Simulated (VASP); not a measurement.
# CoRu2 (P6_3/mmc) in VASP: relaxation of cell and atoms with PBE

Aim: the relaxation of cell and atoms of CoRu2 with PBE.

Program: VASP 6.6.1. These are calculated values, not measurements. Logs are shortened: lines on timing, memory, paths and dates and some standing lists are left out, and cuts for length are marked.

### 1 The cell of the first run

The structure is hexagonal, space group P6_3/mmc (No. 194). Conventional cell: a = 2.625 Å, b = 2.625 Å, c = 12.464 Å, α = 90.00°, β = 90.00°, γ = 120.00°. Co (site symmetry -6m2) has 6 Ru at 2.57 Å and 6 Co at 2.63 Å within 3.4 Å. Ru (site symmetry 3m) has 9 Ru at 2.57 to 2.63 Å and 3 Co at 2.57 Å within 3.4 Å.

### 2 Relaxation of cell and atoms, PBE, collinear spin, ferromagnetic start

File INCAR:

```
PREC = Accurate
ENCUT = 600
EDIFF = 1E-6
ISMEAR = 0
SIGMA = 0.1
LREAL = F
LASPH = T
NELM = 150
ALGO = Fast
ISIF = 3
LWAVE = F
LCHARG = F
ISPIN = 2
MAGMOM = 3 3 0 0 0 0
LORBIT = 11
LMAXMIX = 4
GGA = PE
IBRION = 2
NSW = 90
EDIFFG = -0.04
```

File KPOINTS:

```
regular mesh
0
Gamma
  6 6 2
```

File POSCAR:

```
CoRu2
1.0
    2.6254761000      0.0000000000      0.0000000000
   -1.3127380500      2.2737290000      0.0000000000
    0.0000000000      0.0000000000     12.4643645000
Co Ru
2 4
Direct
    0.3333333300      0.6666666700      0.7500000000
    0.6666666700      0.3333333300      0.2500000000
    0.3333333300      0.6666666700      0.0833333300
    0.3333333300      0.6666666700      0.4166666700
    0.6666666700      0.3333333300      0.5833333300
    0.6666666700      0.3333333300      0.9166666700
```

Potentials or basis: VASP PAW PBE potentials, release 64 (Co, Ru_pv).

Launch:

```sh
$ cat potpaw_PBE.64/Co/POTCAR potpaw_PBE.64/Ru_pv/POTCAR > POTCAR
$ mpirun -np 1 vasp_std > vasp.out
```

OUTCAR:

```text
PREC = Accurate
   ENCUT = 600
   EDIFF = 1E-6
   ISMEAR = 0
   LREAL = F
   LASPH = T
   NELM = 150
   ISIF = 3
   ISPIN = 2
   LORBIT = 11
   GGA = PE
   IBRION = 2
   NSW = 90
   EDIFFG = -0.04

 ion  position               nearest neighbor table
   1  0.333  0.667  0.750-   5 2.57   6 2.57   5 2.57   6 2.57   5 2.57   6 2.57
   2  0.667  0.333  0.250-   3 2.57   4 2.57   3 2.57   4 2.57   3 2.57   4 2.57
   3  0.333  0.667  0.083-   6 2.57   6 2.57   6 2.57   2 2.57   2 2.57   2 2.57
   4  0.333  0.667  0.417-   5 2.57   5 2.57   5 2.57   2 2.57   2 2.57   2 2.57
   5  0.667  0.333  0.583-   4 2.57   4 2.57   4 2.57   1 2.57   1 2.57   1 2.57
   6  0.667  0.333  0.917-   3 2.57   3 2.57   3 2.57   1 2.57   1 2.57   1 2.57

  LATTYP: Found a hexagonal cell.
 ALAT       =     2.6254761000
 C/A-ratio  =     4.7474682782

  Lattice vectors:

 A1 = (   2.6254761000,   0.0000000000,   0.0000000000)
 A2 = (  -1.3127380500,   2.2737290000,   0.0000000000)
 A3 = (   0.0000000000,   0.0000000000,  12.4643645000)

Analysis of symmetry for initial positions (statically):
=====================================================================
 Subroutine PRICEL returns:
 Original cell was already a primitive cell.

 Routine SETGRP: Setting up the symmetry group for a
 hexagonal supercell.

 Subroutine GETGRP returns: Found 24 space group operations
 (whereof 12 operations were pure point group operations)
 out of a pool of 24 trial point group operations.

The static configuration has the point symmetry D_3d.
 The point group associated with its full space group is D_6h.

Analysis of symmetry for dynamics (positions and initial velocities):
=====================================================================
 Subroutine PRICEL returns:
 Original cell was already a primitive cell.

 Routine SETGRP: Setting up the symmetry group for a
 hexagonal supercell.

 Subroutine GETGRP returns: Found 24 space group operations
 (whereof 12 operations were pure point group operations)
 out of a pool of 24 trial point group operations.

The dynamic configuration has the point symmetry D_3d.
 The point group associated with its full space group is D_6h.

Analysis of structural, dynamic, and magnetic symmetry:
=====================================================================
 Subroutine PRICEL returns:
 Original cell was already a primitive cell.

 Routine SETGRP: Setting up the symmetry group for a
 hexagonal supercell.

[... 130 lines left out ...]
   IVDW    =     0    specifies the selected vdW correction
   LEPSILON=     F    determine dielectric tensor
   LRPA    =     F    only Hartree local field effects (RPA)
 conjugate gradient relaxation of ions
 spin polarized calculation
 RMM-DIIS sequential band-by-band and
 Gauss-broadening in eV      SIGMA  =   0.10
  energy-cutoff  :      600.00
  volume of cell :       74.41
 maximum number of plane-waves:      2496
 NGX is ok and might be reduce to    24

--------------------------------------- Ionic step        1  -------------------------------------------

 number of electron      74.0000004 magnetization       2.6613860

 Free energy of the ion-electron system (eV)
  ---------------------------------------------------
  ext. energy  EPLUGINS =         0.00000000
  ---------------------------------------------------
  free energy    TOTEN  =       -50.11727196 eV

  energy without entropy =      -50.07632966  energy(sigma->0) =      -50.09680081

------------------------ aborting loop because EDIFF is reached ----------------------------------------

  FORCE on cell =-STRESS in cart. coord.  units (eV):
  Direction    XX          YY          ZZ          XY          YZ          ZX
  --------------------------------------------------------------------------------------
  -------------------------------------------------------------------------------------
  Total        7.9388109      7.9388109      4.1622194      0.0000000      0.0000000      0.0000000
  in kB      170.9421364    170.9421365     89.6228283      0.0000000      0.0000000      0.0000000
  external PRESSURE =     143.8357004 kB  Pullay stress =       0.0000000 kB
[... 27 lines left out ...]
--------------------------------------- Ionic step        2  -------------------------------------------

 number of electron      73.9999996 magnetization       3.1229103

 E-fermi :   9.9489     XC(G=0): -13.0942

 val. band max:        9.9452347083   @ k =   0.1667   0.1667   0.0000
 cond. band min:       9.9542017393   @ k =   0.1667   0.0000   0.0000
 fundamental gap:      0.0089670311
 Fermi energy:         9.9489223031

 spin component 1

 k-point     1 :       0.0000    0.0000    0.0000
  band No.  band energies     occupation
      1     -33.0763      1.00000
      2     -33.0732      1.00000
      3     -32.6748      1.00000
      4     -32.6714      1.00000
      5     -32.6343      1.00000
      6     -32.6343      1.00000
[... 1631 lines left out ...]
--------------------------------------- Ionic step        8  -------------------------------------------

 number of electron      73.9999978 magnetization       2.6675685

 Free energy of the ion-electron system (eV)
  ---------------------------------------------------
  ext. energy  EPLUGINS =         0.00000000
  ---------------------------------------------------
  free energy    TOTEN  =       -50.33236979 eV

  energy without entropy =      -50.29773832  energy(sigma->0) =      -50.31505405

 E-fermi :  11.7970     XC(G=0): -13.7741

 val. band max:       11.7899185288   @ k =   0.3333   0.0000   0.5000
 cond. band min:      11.8080965630   @ k =   0.5000   0.0000   0.0000
 fundamental gap:      0.0181780342
 Fermi energy:        11.7970414983

 spin component 1

 k-point     1 :       0.0000    0.0000    0.0000
  band No.  band energies     occupation
      1     -31.6060      1.00000
      2     -31.6005      1.00000
      3     -30.9917      1.00000
      4     -30.9856      1.00000
      5     -30.9192      1.00000
      6     -30.9192      1.00000
[... 1425 lines left out ...]
  FREE ENERGIE OF THE ION-ELECTRON SYSTEM (eV)
  ---------------------------------------------------
  free  energy   TOTEN  =       -50.3323697883 eV

  energy  without entropy=      -50.2977383171  energy(sigma->0) =      -50.31505405

 reached required accuracy - stopping structural energy minimisation

 total charge

# of ion       s       p       d       tot
------------------------------------------
    1        0.462   0.482   7.239   8.183
    2        0.462   0.482   7.239   8.183
    3        0.410   6.310   5.952  12.672
    4        0.410   6.310   5.952  12.672
    5        0.410   6.310   5.952  12.672
    6        0.410   6.310   5.952  12.672
--------------------------------------------------
tot          2.565  26.202  38.287  67.054

 magnetization (x)

# of ion       s       p       d       tot
------------------------------------------
    1        0.004  -0.010   1.329   1.324
    2        0.004  -0.010   1.329   1.324
    3       -0.004  -0.007   0.029   0.018
    4       -0.004  -0.007   0.029   0.018
    5       -0.004  -0.007   0.029   0.018
    6       -0.004  -0.007   0.029   0.018
--------------------------------------------------
tot         -0.008  -0.046   2.775   2.721
```

OSZICAR:

```text
N       E                     dE             d eps       ncg     rms          rms(c)
DAV:   1     0.991425870542E+03    0.99143E+03   -0.43270E+04  2656   0.214E+03
DAV:   2     0.153401138125E+02   -0.97609E+03   -0.94332E+03  2737   0.589E+02
[... 112 lines left out ...]
RMM:   2    -0.503395448798E+02   -0.11784E-01   -0.69011E-02  2877   0.202E+00    0.112E+00
RMM:   3    -0.503324552544E+02    0.70896E-02   -0.13148E-02  2851   0.902E-01    0.182E-01
RMM:   4    -0.503323480452E+02    0.10721E-03   -0.22624E-03  2798   0.287E-01    0.626E-02
RMM:   5    -0.503323631161E+02   -0.15071E-04   -0.47169E-04  3177   0.115E-01    0.369E-02
RMM:   6    -0.503323688319E+02   -0.57159E-05   -0.10482E-04  3194   0.500E-02    0.233E-02
RMM:   7    -0.503323698089E+02   -0.97696E-06   -0.22926E-05  2859   0.217E-02    0.138E-02
RMM:   8    -0.503323697883E+02    0.20555E-07   -0.44858E-06  1842   0.122E-02
   8 F= -.50332370E+02 E0= -.50315054E+02  d E =-.823159E-03  mag=     2.6675
```

It took 11 min on 1 thread of AMD EPYC 9R45 (Zen 5), shared host; peak memory 0.29 GiB.

Results:

```
Free energy                                           : -50.3324 eV
Relaxed volume                                        : 12.94 Å³/atom
Relaxed cell                                          : a = 2.685 Å, b = 2.685 Å, c = 12.434 Å, α = 90.00°, β = 90.00°, γ = 120.00°
Space group after relaxing (to 0.1 Å)                 : P6_3/mmc (No. 194)
Energy gained by relaxing                             : 35.8 meV/atom
Ionic steps                                           : 8
Pressure after relaxing                               : -0.3 GPa
Largest force after relaxing                          : 0.009 eV/Å
Net moment                                            : 2.67 μB per cell
Site moments                                          : Co +1.32; Ru +0.02 μB
Valence electrons inside the program's atomic spheres : Co 8.18; Ru 12.67
```

Forces in eV/Å, atoms in the order of the input:
```
Co   0.000  0.000  0.000
Co   0.000  0.000  0.000
Ru   0.000  0.000 -0.009
Ru   0.000  0.000  0.009
Ru   0.000  0.000 -0.009
Ru   0.000  0.000  0.009
```

Step by step:
| step | energy change (eV) | largest force (eV/Å) | pressure (GPa) | volume (Å³) |
| --- | --- | --- | --- | --- |
| 1 | 0.0000 | 0.7796 | 14.38 | 74.41 |
| 2 | 0.5976 | 0.5311 | -23.62 | 87.03 |
| 3 | -0.1793 | 0.2014 | -1.43 | 78.22 |
| 4 | -0.1938 | 0.2227 | -1.14 | 78.10 |
| 5 | -0.1938 | 0.2324 | -0.89 | 78.03 |
| 6 | -0.2142 | 0.0980 | 0.13 | 77.59 |
| 7 | -0.2143 | 0.0907 | 0.13 | 77.57 |
| 8 | -0.2151 | 0.0091 | -0.29 | 77.65 |

Final structure:
```xyz
6
Lattice="2.6854 0.0000 0.0000 -1.3427 2.3256 0.0000 0.0000 0.0000 12.4337" Properties=species:S:1:pos:R:3 pbc="T T T"
Co    0.0000    1.5504    9.3253
Co    1.3427    0.7752    3.1084
Ru    0.0000    1.5504    1.0633
Ru    0.0000    1.5504    5.1536
Ru    1.3427    0.7752    7.2801
Ru    1.3427    0.7752   11.3704
```

Levels at points of the mesh, in eV from the Fermi level:
Spin up:
| k point | band 36 | band 37 | band 38 | band 39 | band 40 | band 41 |
| --- | --- | --- | --- | --- | --- | --- |
| (0.00, 0.00, 0.00) | -1.74 | -1.50 | -1.19 | -1.19 | -0.30 | -0.30 |
| (0.50, 0.00, 0.00) | 0.35 | 1.04 | 1.18 | 1.23 | 1.59 | 1.61 |
| (0.00, 0.00, 0.50) | -1.48 | -1.48 | -1.48 | -0.07 | -0.07 | -0.07 |
| (0.50, 0.00, 0.50) | -0.22 | 0.83 | 0.83 | 1.60 | 1.60 | 1.81 |
Spin down:
```csv
k point,band 32,band 33,band 34,band 35,band 36,band 37,band 38,band 39
"(0.00, 0.00, 0.00)",-1.18,-1.16,-1.16,-1.15,-1.15,-0.93,-0.29,-0.29
"(0.50, 0.00, 0.00)",0.01,0.21,0.63,0.73,1.04,1.38,1.39,1.50
"(0.00, 0.00, 0.50)",-1.24,-1.24,-1.24,-0.75,-0.75,-0.75,-0.75,0.22
"(0.50, 0.00, 0.50)",-0.28,0.31,0.31,0.62,0.62,1.11,1.11,1.65
```

Caveat: the k points lie up to 0.45 Å⁻¹ apart in the final cell.
